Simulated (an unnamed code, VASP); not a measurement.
## Two plane-wave programs on Ta2N

INCAR

```
PREC = Accurate
ENCUT = 520
EDIFF = 1E-6
ISMEAR = 0
SIGMA = 0.15
LREAL = False
LASPH = True
NELM = 100
ALGO = Normal
ISIF = 2
LWAVE = False
LCHARG = False
GGA = CA
NBANDS = 50
```

The input KPOINTS:

```
Automatic mesh
0
Gamma
  9 9 8
```

Contents of POSCAR:

```
Ta2N
1.0
    5.1609728685      0.0000000000      0.0000000000
   -2.5804864342      4.4695336123      0.0000000000
    0.0000000000      0.0000000000      5.0128529472
Ta N
6 3
Direct
    0.7027876405      0.7027876405      0.7526041962
    0.0000000000      0.2972123595      0.7526041962
    0.2972123595      0.0000000000      0.7526041962
    0.2972123595      0.2972123595      0.2473958038
    0.0000000000      0.7027876405      0.2473958038
    0.7027876405      0.0000000000      0.2473958038
    0.6666666667      0.3333333333      0.5000000000
    0.3333333333      0.6666666667      0.5000000000
    0.0000000000      0.0000000000      0.0000000000
```

Input for the unnamed code:

```yaml
crystal:
  lattice:
    - [5.1609728685, 0.0, 0.0]
    - [-2.5804864342, 4.4695336123, 0.0]
    - [0.0, 0.0, 5.0128529472]
  atoms:
    - { symbol: Ta, position: [0.7027876405, 0.7027876405, 0.7526041962] }
    - { symbol: Ta, position: [0.0, 0.2972123595, 0.7526041962] }
    - { symbol: Ta, position: [0.2972123595, 0.0, 0.7526041962] }
    - { symbol: Ta, position: [0.2972123595, 0.2972123595, 0.2473958038] }
    - { symbol: Ta, position: [0.0, 0.7027876405, 0.2473958038] }
    - { symbol: Ta, position: [0.7027876405, 0.0, 0.2473958038] }
    - { symbol: "N", position: [0.6666666667, 0.3333333333, 0.5] }
    - { symbol: "N", position: [0.3333333333, 0.6666666667, 0.5] }
    - { symbol: "N", position: [0.0, 0.0, 0.0] }
basis:
  ecutwfc: 520.0
kpoints:
  mp_grid: { grid: [9, 9, 8] }
hamiltonian:
  xc: lda
  pseudopotentials: { kind: paw, paw: { folder: soft_1 } }
scf:
  occupations: { method: gaussian, width: 0.15 }
output:
  forces: true
  stress: true
  eigenvalues: true
```

Alike in both runs: task single point; functional LDA; k mesh 9 × 9 × 8; occupations gaussian, width 0.15 eV; no spin polarisation.

|  | VASP | unnamed code |
| --- | --- | --- |
| version | VASP 6.6.1 | unnamed code |
| potentials or method | VASP PAW LDA potentials, release 64 (Ta_pv, N), cutoff 520 eV | scalar-relativistic, plane waves, PAW |
| valence electrons in the cell | 81 | 93 |

VASP gave:

- gap on the k mesh at the Fermi level (eV): none
- pressure (GPa): 16.1
- traceless stress, the component that is largest in VASP (GPa): -10.89
- rms of the force components (eV/Å): 3.308

**Question.** Which values does the unnamed code return?

**Answer.** gap on the k mesh at the Fermi level (eV): none; pressure (GPa): 14.3; traceless stress, the component that is largest in VASP (GPa): -10.94; rms of the force components (eV/Å): 3.275.

LDA's correlation is that of Perdew and Zunger in VASP and of Perdew and Wang (1992) in the unnamed code. Atom by atom the forces differ by 0.034 eV/Å (rms over components). A gap of «none» marks a metal or a gap that the smearing closes. VASP's potentials hold 81 valence electrons a cell and the unnamed code's 93, so a difference there can come from the potentials and not from the codes.

Neither program's run includes spin-orbit coupling.

Time and hardware:

- unnamed code: 8.1 s of wall time on 4 threads of an AMD EPYC 7R43 (Zen 3), started by `dft run input.yaml --threads 4 --pin off --max-ram 8192MiB --backend cpu --events-out ev --progress --plain --runs-dir out`.

Each run was timed once on a host shared with other jobs, which can slow it. A run may also have computed things that aren't shown. The unnamed code was a development build.
